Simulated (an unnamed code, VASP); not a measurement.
# SrB3Pd2: VASP beside the unnamed code

```
CELL_PARAMETERS angstrom
2.92563 -4.21298 0.00000
2.92563 4.21298 0.00000
0.00000 0.00000 3.06883
ATOMIC_POSITIONS crystal
Sr 0.50000 0.50000 0.00000
B 0.10781 0.89219 0.00000
B 0.89219 0.10781 0.00000
B 0.00000 0.00000 0.50000
Pd 0.00000 0.50000 0.50000
Pd 0.50000 0.00000 0.50000
```

Change from the starting cell: species swapped into the LaNi3Rh2 type (Cmmm, No. 65).

Alike in both runs: functional PBE; k mesh 6 × 6 × 10; occupations gaussian, width 0.1 eV; no spin polarisation.

The unnamed code relaxed the structure, and its values are those at the end. VASP's run is a single point on that final structure, the one shown.

|  | VASP | unnamed code |
| --- | --- | --- |
| version | VASP 6.6.1 | unnamed code |
| potentials or method | VASP PAW PBE potentials, release 64 (Sr_sv, B, Pd) | scalar-relativistic, plane waves, PAW |
| plane-wave cutoff (eV) | 520 | 420 |
| valence electrons in the cell | 39 | 55 |

VASP gave:

```
gap on the k mesh at the Fermi level (eV) : none
pressure (GPa)                            : 0.3
```

Question: Estimate the unnamed code's values.

Answer: gap on the k mesh at the Fermi level (eV): none; pressure (GPa): 0.0.

A gap of «none» marks a metal or a gap that the smearing closes. VASP's potentials hold 39 valence electrons a cell and the unnamed code's 55, so a difference there can come from the potentials and not from the codes.

Cost of the runs:

|  | VASP | unnamed code |
| --- | --- | --- |
| wall time | not given | 57 s |
| run on | 1 core | 1 thread |
| processor | virtual AMD Turin | Arm Neoverse V2 |
| launch command | `mpirun -np 1 vasp_std > vasp.out` | `dft run input.yaml --threads 1 --pin off --max-ram 2560MiB --backend cpu --events-out ev --progress --plain --runs-dir out` |

Each time is that of a single run on a host shared with other jobs, which can slow it. The unnamed code's time covers its whole relaxation, of 6 steps. The unnamed code was a development build. These times show the scale of the cost.
